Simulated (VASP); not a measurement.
## Ir4S: single point with PBE

Ir4S, a slab with vacuum:

```
Ir S
1.0
     2.73676    0.00000    0.00000
     0.00000    3.87036    0.00000
     0.00000    0.00000   19.45994
Ir S
4 1
Direct
  0.50000 0.50000 0.20555
  0.00000 0.00000 0.27587
  0.50000 0.50000 0.34543
  0.00000 0.00000 0.40904
  0.00000 0.37500 0.49547
```

| Property | Result |
| --- | --- |
| Program | VASP 6.6.1 |
| Task | single point |
| Functional | PBE |
| Potentials or basis | VASP PAW PBE potentials, release 64 (Ir, S) |
| Cutoff | 400 eV |
| k mesh | 10 × 7 × 1 |
| Occupations | gaussian, width 0.1 eV |
| Spin | no spin polarisation |

```yaml
Largest_force: 1.729 eV/Å
Band_gap_on_the_k_mesh: zero (bands 21 and 22 overlap by 0.82 eV)
```

Forces in eV/Å, atoms in the order of the input:
```
Ir   0.000  0.077  1.262
Ir   0.000 -0.261 -1.709
Ir   0.000 -0.039 -1.204
Ir   0.000 -0.315  1.600
S    0.000  0.538  0.051
```

Levels at points of the mesh, in eV from the Fermi level:
| k point | band 17 | band 18 | band 19 | band 20 | band 21 | band 22 | band 23 | band 24 | band 25 | band 26 |
| --- | --- | --- | --- | --- | --- | --- | --- | --- | --- | --- |
| (0.00, 0.00, 0.00) | -1.61 | -1.13 | -0.86 | -0.75 | -0.34 | 0.14 | 0.36 | 0.37 | 1.30 | 2.35 |
| (0.50, 0.00, 0.00) | -0.45 | -0.26 | -0.07 | 0.48 | 0.67 | 0.95 | 1.10 | 1.99 | 2.92 | 3.02 |

It took 5.1 min on 1 thread of Intel Xeon 8481C (shared host), peak memory 0.28 GiB.

Caveat: spin-orbit coupling is left out, which moves the levels of the heavy elements.
